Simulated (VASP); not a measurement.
# GaN (F-43m) in VASP: single point with PBE

Aim: the single point of GaN with PBE.

Everything below comes from runs of VASP 6.6.1. Logs are shortened: lines on timing, memory, paths and dates and some standing lists are left out, and cuts for length are marked.

## Step 1: The cell of the first run

The structure is cubic, space group F-43m (No. 216). Conventional cell: a = 4.549 Å, b = 4.549 Å, c = 4.549 Å, α = 90.00°, β = 90.00°, γ = 90.00°. Within 2.6 Å of Ga (site symmetry -43m) lie 4 N at 1.97 Å. N (site symmetry -43m) has 4 Ga at 1.97 Å within 2.6 Å.

## Step 2: Single point, PBE

Input file INCAR:

```
ALGO = Normal
EDIFF = 1E-6
ENCUT = 600
GGA = PE
GGA_COMPAT = F
ISIF = 2
ISMEAR = 0
LASPH = T
LCHARG = F
LREAL = F
LWAVE = F
NBANDS = 16
NELM = 120
PREC = Accurate
SIGMA = 0.02
```

Input file KPOINTS:

```
k-points
0
Gamma
  10 10 10
```

Input file POSCAR:

```
GaN
1.0
    0.0000000000      2.2744128246      2.2744128246
    2.2744128246      0.0000000000      2.2744128246
    2.2744128246      2.2744128246      0.0000000000
Ga N
1 1
Direct
    0.0000000000      0.0000000000      0.0000000000
    0.2500000000      0.2500000000      0.2500000000
```

Potentials or basis: VASP PAW PBE potentials, release 64 (Ga_d, N).

On the command line:

```bash
cat potpaw_PBE.64/Ga_d/POTCAR potpaw_PBE.64/N/POTCAR > POTCAR
mpirun -np 1 vasp_std > vasp.out
```

OUTCAR:

```text
EDIFF = 1E-6
   ENCUT = 600
   GGA = PE
   ISIF = 2
   ISMEAR = 0
   LASPH = T
   LREAL = F
   NELM = 120
   PREC = Accurate

 ion  position               nearest neighbor table
   1  0.000  0.000  0.000-   2 1.97   2 1.97   2 1.97   2 1.97
   2  0.250  0.250  0.250-   1 1.97   1 1.97   1 1.97   1 1.97

  LATTYP: Found a face centered cubic cell.
 ALAT       =     4.5488256492

  Lattice vectors:

 A1 = (   0.0000000000,   2.2744128246,   2.2744128246)
 A2 = (   2.2744128246,   0.0000000000,   2.2744128246)
 A3 = (   2.2744128246,   2.2744128246,   0.0000000000)

Analysis of symmetry for initial positions (statically):
=====================================================================
 Subroutine PRICEL returns:
 Original cell was already a primitive cell.

 Routine SETGRP: Setting up the symmetry group for a
 face centered cubic supercell.

 Subroutine GETGRP returns: Found 24 space group operations
 (whereof 24 operations were pure point group operations)
 out of a pool of 48 trial point group operations.

The static configuration has the point symmetry T_d .

Analysis of symmetry for dynamics (positions and initial velocities):
=====================================================================
 Subroutine PRICEL returns:
 Original cell was already a primitive cell.

 Routine SETGRP: Setting up the symmetry group for a
 face centered cubic supercell.

 Subroutine GETGRP returns: Found 24 space group operations
 (whereof 24 operations were pure point group operations)
 out of a pool of 48 trial point group operations.

The dynamic configuration has the point symmetry T_d .

 Subroutine INISYM returns: Found 24 space group operations
 (whereof 24 operations are pure point group operations),
 and found     1 'primitive' translations

----------------------------------------------------------------------------------------

                                     Primitive cell

  volume of cell :      23.5309

  direct lattice vectors                    reciprocal lattice vectors
     0.000000000  2.274412825  2.274412825    -0.219836959  0.219836959  0.219836959
     2.274412825  0.000000000  2.274412825     0.219836959 -0.219836959  0.219836959
     2.274412825  2.274412825  0.000000000     0.219836959  0.219836959 -0.219836959

  length of vectors
     3.216505463  3.216505463  3.216505463     0.380768783  0.380768783  0.380768783

  position of ions in fractional coordinates (direct lattice)
     0.000000000  0.000000000  0.000000000
     0.250000000  0.250000000  0.250000000

  ion indices of the primitive-cell ions
   primitive index   ion index
                 1           1
                 2           2

----------------------------------------------------------------------------------------

 KPOINTS: k-points

Automatic generation of k-mesh.
 Grid dimensions read from file:
 generate k-points for:   10   10   10

 Generating k-lattice:

  Cartesian coordinates                     Fractional coordinates (reciprocal lattice)
    -0.021983696  0.021983696  0.021983696     0.100000000  0.000000000  0.000000000
     0.021983696 -0.021983696  0.021983696     0.000000000  0.100000000  0.000000000
     0.021983696  0.021983696 -0.021983696     0.000000000  0.000000000  0.100000000

  Length of vectors
     0.038076878  0.038076878  0.038076878

  Shift w.r.t. Gamma in fractional coordinates (k-lattice)
     0.000000000  0.000000000  0.000000000

 Subroutine IBZKPT returns following result:
 ===========================================

 Found     47 irreducible k-points:

 Following reciprocal coordinates:
            Coordinates               Weight
  0.000000  0.000000  0.000000      1.000000
  0.100000  0.000000  0.000000      8.000000
  0.200000  0.000000  0.000000      8.000000
  0.300000  0.000000  0.000000      8.000000
  0.400000  0.000000  0.000000      8.000000
  0.500000  0.000000  0.000000      4.000000
[... 16 lines left out ...]
  0.300000  0.300000  0.000000      6.000000
  0.400000  0.300000  0.000000     24.000000
 [... further k-points ...]
   k-points           NKPTS =     47   k-points in BZ     NKDIM =     47   number of bands    NBANDS=     16
   number of dos      NEDOS =    301   number of ions     NIONS =      2
   total plane-waves  NPLWV =  21952
   dimension x,y,z NGX =    28 NGY =   28 NGZ =   28
   dimension x,y,z NGXF=    56 NGYF=   56 NGZF=   56
   ions per type =               1   1
   NGX,Y,Z   is equivalent  to a cutoff of  14.47, 14.47, 14.47 a.u.
   NGXF,Y,Z  is equivalent  to a cutoff of  28.94, 28.94, 28.94 a.u.
 SYSTEM =  unknown system
   PREC   = accura    normal or accurate (medium, high low for compatibility)
   ISTART =      0    job   : 0-new  1-cont  2-samecut
   ICHARG =      2    charge: 1-file 2-atom 10-const
   ISPIN  =      1    spin polarized calculation?
   LNONCOLLINEAR =      F non collinear calculations
   LSORBIT =      F    spin-orbit coupling
   LASPH  =      T    aspherical Exc in radial PAW
   ENCUT  =  600.0 eV  44.10 Ry    6.64 a.u.   6.42  6.42  6.42*2*pi/ulx,y,z
   NELM   =    120;   NELMIN=  2; NELMDL= -5     # of ELM steps
   EDIFF  = 0.1E-05   stopping-criterion for ELM
   LREAL  =      F    real-space projection
   EDIFFG = 0.1E-04   stopping-criterion for IOM
   NSW    =      0    number of steps for IOM
   IBRION =     -1    ionic relax: 0-MD 1-quasi-New 2-CG
   NFREE  =      0    steps in history (QN), initial steepest desc. (CG)
   ISIF   =      2    stress and relaxation
   ISYM   =      2    0-nonsym 1-usesym 2-fastsym
   POTIM  = 0.5000    time-step for ionic-motion
   TEBEG  =    0.0;   TEEND  =   0.0 temperature during run
   PSTRESS=    0.0 pullay stress
   NELECT =      18.0000    total number of electrons
   NUPDOWN=      -1.0000    fix difference up-down
   EMIN   =  10.00;   EMAX   =-10.00  energy-range for DOS
   EFERMI =   0.00;   METHOD = LEGACY
   ISMEAR =     0;   SIGMA  =   0.02  broadening in eV -4-tet -1-fermi 0-gaus
   EFERMI_NEDOS =   21; number of points for ismear=-14 and -15
   IALGO  =     38    algorithm
   IMIX   =      4    mixing-type and parameters
     AMIX     =   0.40;   BMIX     =  1.00
     AMIX_MAG =   1.60;   BMIX_MAG =  1.00
  volume/ion in A,a.u.               =      11.77        79.40
  Fermi-wavevector in a.u.,A,eV,Ry     =   1.497223  2.829340 30.499847  2.241675
  Thomas-Fermi vector in A             =   2.609138
   LORBIT       =      0    0 simple, 1 ext, 2 COOP (PROOUT), +10 PAW based schemes
   GGA     = PE    functional components
   LHFCALC =     F    Hartree Fock is set to
   AEXX    =    0.0000 exact exchange contribution
   IVDW    =     0    specifies the selected vdW correction
   LEPSILON=     F    determine dielectric tensor
   LRPA    =     F    only Hartree local field effects (RPA)
 non-spin polarized calculation
 Gauss-broadening in eV      SIGMA  =   0.02
  energy-cutoff  :      600.00
  volume of cell :       23.53
 maximum number of plane-waves:       801
 NGX is ok and might be reduce to    28

 number of electron      18.0000002 magnetization

 Free energy of the ion-electron system (eV)
  ---------------------------------------------------
  ext. energy  EPLUGINS =         0.00000000
  ---------------------------------------------------
  free energy    TOTEN  =       -12.15503903 eV

  energy without entropy =      -12.15503903  energy(sigma->0) =      -12.15503903

 E-fermi :   5.0744     XC(G=0): -11.5196

 val. band max:        4.9844562540   @ k =   0.0000   0.0000   0.0000
 cond. band min:       6.5300278818   @ k =   0.0000   0.0000   0.0000
 fundamental gap:      1.5455716278
 Fermi energy:         5.0744244832

 k-point     1 :       0.0000    0.0000    0.0000
  band No.  band energies     occupation
      1     -10.7171      2.00000
      2      -8.4384      2.00000
      3      -8.4384      2.00000
      4      -8.4384      2.00000
      5      -8.1458      2.00000
      6      -8.1458      2.00000
[... 8 lines left out ...]
     15      23.6300      0.00000
     16      23.6300      0.00000

 k-point     2 :       0.1000    0.0000    0.0000
  band No.  band energies     occupation
      1     -10.6137      2.00000
      2      -8.4259      2.00000
      3      -8.4259      2.00000
      4      -8.3974      2.00000
      5      -8.1469      2.00000
      6      -8.1469      2.00000
[... 8 lines left out ...]
     15      22.3491      0.00000
     16      22.3491      0.00000

 k-point     3 :       0.2000    0.0000    0.0000
  band No.  band energies     occupation
      1     -10.3572      2.00000
      2      -8.3968      2.00000
      3      -8.3968      2.00000
      4      -8.2282      2.00000
      5      -8.1457      2.00000
      6      -8.1457      2.00000
[... 8 lines left out ...]
     15      21.5906      0.00000
     16      21.5906      0.00000

 k-point     4 :       0.3000    0.0000    0.0000
  band No.  band energies     occupation
      1     -10.0940      2.00000
      2      -8.3710      2.00000
      3      -8.3710      2.00000
      4      -8.1331      2.00000
      5      -8.1331      2.00000
      6      -7.8279      2.00000
[... 8 lines left out ...]
     15      22.0378      0.00000
     16      22.0378      0.00000

 k-point     5 :       0.4000    0.0000    0.0000
  band No.  band energies     occupation
      1      -9.9434      2.00000
      2      -8.3599      2.00000
      3      -8.3599      2.00000
      4      -8.1124      2.00000
      5      -8.1124      2.00000
      6      -7.2363      2.00000
[... 8 lines left out ...]
     15      23.3684      0.00000
     16      23.3684      0.00000

 k-point     6 :       0.5000    0.0000    0.0000
  band No.  band energies     occupation
      1      -9.9010      2.00000
      2      -8.3579      2.00000
      3      -8.3579      2.00000
      4      -8.1021      2.00000
      5      -8.1021      2.00000
      6      -6.8978      2.00000
[... 8 lines left out ...]
     15      24.3170      0.00000
     16      24.3170      0.00000

 k-point     7 :       0.1000    0.1000    0.0000
  band No.  band energies     occupation
      1     -10.5797      2.00000
      2      -8.4146      2.00000
      3      -8.4146      2.00000
      4      -8.3985      2.00000
      5      -8.1549      2.00000
      6      -8.1390      2.00000
[... 8 lines left out ...]
     15      23.5988      0.00000
     16      24.3139      0.00000

 k-point     8 :       0.2000    0.1000    0.0000
  band No.  band energies     occupation
      1     -10.3759      2.00000
      2      -8.3950      2.00000
      3      -8.3844      2.00000
      4      -8.2852      2.00000
      5      -8.1494      2.00000
      6      -8.1322      2.00000
[... 8 lines left out ...]
     15      23.3528      0.00000
     16      23.4960      0.00000

 k-point     9 :       0.3000    0.1000    0.0000
  band No.  band energies     occupation
      1     -10.1205      2.00000
      2      -8.3721      2.00000
      3      -8.3548      2.00000
      4      -8.1849      2.00000
      5      -8.1204      2.00000
      6      -7.9119      2.00000
[... 8 lines left out ...]
     15      22.5290      0.00000
     16      23.4457      0.00000
[... 172 lines left out ...]
 k-point    19 :       0.5000    0.2000    0.0000
  band No.  band energies     occupation
      1      -9.8340      2.00000
      2      -8.3420      2.00000
      3      -8.2867      2.00000
      4      -8.1821      2.00000
      5      -8.0984      2.00000
      6      -6.7878      2.00000
[... 8 lines left out ...]
     15      24.9311      0.00000
     16      25.2784      0.00000

 k-point    20 :      -0.4000    0.2000    0.0000
  band No.  band energies     occupation
      1      -9.8279      2.00000
      2      -8.3469      2.00000
      3      -8.2923      2.00000
      4      -8.1545      2.00000
      5      -8.1205      2.00000
      6      -6.6708      2.00000
[... 8 lines left out ...]
     15      23.3640      0.00000
     16      24.9526      0.00000

 k-point    21 :      -0.3000    0.2000    0.0000
  band No.  band energies     occupation
      1      -9.8821      2.00000
      2      -8.3487      2.00000
      3      -8.3089      2.00000
      4      -8.1514      2.00000
      5      -8.1465      2.00000
      6      -7.1092      2.00000
[... 8 lines left out ...]
     15      21.9890      0.00000
     16      25.2730      0.00000

 k-point    22 :      -0.2000    0.2000    0.0000
  band No.  band energies     occupation
      1     -10.0138      2.00000
      2      -8.3556      2.00000
      3      -8.3427      2.00000
      4      -8.1658      2.00000
      5      -8.1526      2.00000
      6      -7.6589      2.00000
[... 8 lines left out ...]
     15      22.0763      0.00000
     16      25.2016      0.00000

 k-point    23 :       0.3000    0.3000    0.0000
  band No.  band energies     occupation
      1      -9.9384      2.00000
      2      -8.2958      2.00000
      3      -8.2638      2.00000
      4      -8.2638      2.00000
      5      -8.0993      2.00000
      6      -7.6359      2.00000
[... 8 lines left out ...]
     15      26.7516      0.00000
     16      26.9816      0.00000

 k-point    24 :       0.4000    0.3000    0.0000
  band No.  band energies     occupation
      1      -9.8405      2.00000
      2      -8.3146      2.00000
      3      -8.2321      2.00000
      4      -8.2320      2.00000
      5      -8.0899      2.00000
      6      -7.1885      2.00000
[... 8 lines left out ...]
     15      26.8408      0.00000
     16      27.1113      0.00000

 [... further k-points ...]

------------------------ aborting loop because EDIFF is reached ----------------------------------------

  FORCE on cell =-STRESS in cart. coord.  units (eV):
  Direction    XX          YY          ZZ          XY          YZ          ZX
  --------------------------------------------------------------------------------------
  -------------------------------------------------------------------------------------
  Total       -0.0119084     -0.0119084     -0.0119084      0.0000000     -0.0000000      0.0000000
  in kB       -0.8108218     -0.8108218     -0.8108218      0.0000000     -0.0000000      0.0000000
  external PRESSURE =      -0.8108218 kB  Pullay stress =       0.0000000 kB

 VOLUME and BASIS-vectors are now :
 -----------------------------------------------------------------------------
  energy-cutoff  :      600.00
  volume of cell :       23.53
      direct lattice vectors                 reciprocal lattice vectors
     0.000000000  2.274412825  2.274412825    -0.219836959  0.219836959  0.219836959
     2.274412825  0.000000000  2.274412825     0.219836959 -0.219836959  0.219836959
     2.274412825  2.274412825  0.000000000     0.219836959  0.219836959 -0.219836959

 POSITION                                       TOTAL-FORCE (eV/Angst)
 -----------------------------------------------------------------------------------
      0.00000      0.00000      0.00000         0.000000      0.000000      0.000000
      1.13721      1.13721      1.13721        -0.000000     -0.000000     -0.000000
 -----------------------------------------------------------------------------------
    total drift:                                0.000000      0.000000      0.000000

  FREE ENERGIE OF THE ION-ELECTRON SYSTEM (eV)
  ---------------------------------------------------
  free  energy   TOTEN  =       -12.1550390311 eV

  energy  without entropy=      -12.1550390311  energy(sigma->0) =      -12.15503903
```

It took 20 s on 1 thread of Intel Xeon 8481C, shared host; peak memory 0.17 GiB.

What came out:

```
Free energy            : -12.1550 eV
Pressure               : -0.1 GPa
Band gap on the k mesh : 1.55 eV
```

Levels at points of the mesh, in eV from the valence-band top:
```csv
k point,band 7,band 8,band 9,band 10,band 11,band 12
"(0.00, 0.00, 0.00)",0.00,0.00,0.00,1.55,10.13,10.13
"(0.50, 0.00, 0.00)",-6.86,-0.93,-0.93,4.45,8.59,10.22
"(0.50, 0.50, 0.00)",-6.01,-2.61,-2.61,3.34,6.50,11.52
```
